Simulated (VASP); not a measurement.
Set up this calculation in VASP 6.6.1, as the native input.

| Item | Value |
| --- | --- |
| Task | single point |
| Functional | LDA |
| Potentials or basis | VASP PAW LDA potentials, release 64 (As) |
| Cutoff | 500 eV |
| k mesh | 8 × 8 × 8 |
| Occupations | fermi-dirac, width 0.02 eV |
| Spin | no spin polarisation |
| Dipole correction | no |
| Further INCAR settings | ALGO = Normal; EDIFF = 1e-06; NBANDS = 12 |

The structure of As lies in POSCAR:

```
As
1.0
    1.8762632166      1.0832612301      3.3096792010
   -1.8762632166      1.0832612301      3.3096792010
    0.0000000000     -2.1665219893      3.3096793551
As
2
Direct
    0.7697968784      0.7697968784      0.7697968784
    0.2302031216      0.2302031216      0.2302031216
```

One way to write it, as run:

INCAR

```
SYSTEM = As
PREC = Accurate
ENCUT = 500
EDIFF = 1E-6
ISMEAR = -1
SIGMA = 0.02
LREAL = .False.
LASPH = .True.
NELM = 120
ALGO = Normal
ISIF = 2
LWAVE = .False.
LCHARG = .False.
NBANDS = 12
GGA_COMPAT = .False.
```

KPOINTS

```
Automatic mesh
0
Gamma
  8 8 8
  0 0 0
```

Potentials or basis: VASP PAW LDA potentials, release 64 (As).

Run with:

```sh
$ cat potpaw_LDA.64/As/POTCAR > POTCAR
$ mpirun -np 1 vasp_std > vasp.out
```

Results of the run:

| Item | Value |
| --- | --- |
| Pressure | 1.4 GPa |
| Largest force | 0.116 eV/Å |
| Band gap on the k mesh | zero (bands 5 and 6 overlap by 0.37 eV) |

Wall time 21 s on 1 thread of Intel Xeon 8481C, with other jobs on the host, peak memory 0.16 GiB.
